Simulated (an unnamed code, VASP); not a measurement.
Ta: VASP beside the unnamed code

```
Ta
1.0
    -1.63603    1.63603    1.63603
     1.63603   -1.63603    1.63603
     1.63603    1.63603   -1.63603
Ta
1
Direct
  0.00000 0.00000 0.00000
```

Alike in both runs: functional revPBE; dispersion D3(BJ); k mesh 12 × 12 × 12; occupations fermi-dirac, width 0.1 eV; no spin polarisation.

The unnamed code relaxed the structure, and its values are those at the end. VASP's run is a single point on that final structure, the one shown.

```csv
,VASP,unnamed code
version,VASP 6.6.1,unnamed code
potentials or method,"VASP PAW PBE potentials, release 64 (Ta_pv), cutoff 500 eV","plane waves, PAW"
valence electrons in the cell,11,13
```

|  | VASP | unnamed code | unnamed code less VASP |
| --- | --- | --- | --- |
| pressure (GPa) | 0.1 | 0.0 | -0.13 |

VASP's potentials were made for PBE, not for revPBE. VASP's potentials hold 11 valence electrons a cell and the unnamed code's 13, so a difference there can come from the potentials and not from the codes. The unnamed code's warnings: stress scf threshold loose.

Spin-orbit coupling is off throughout.

Run times:

- unnamed code: 4.1 s of wall time on 1 thread of an Arm Neoverse V1.

Each run was timed once on a shared host, so it is rough. The unnamed code's time covers its whole relaxation, of 5 steps. The unnamed code was a development build.
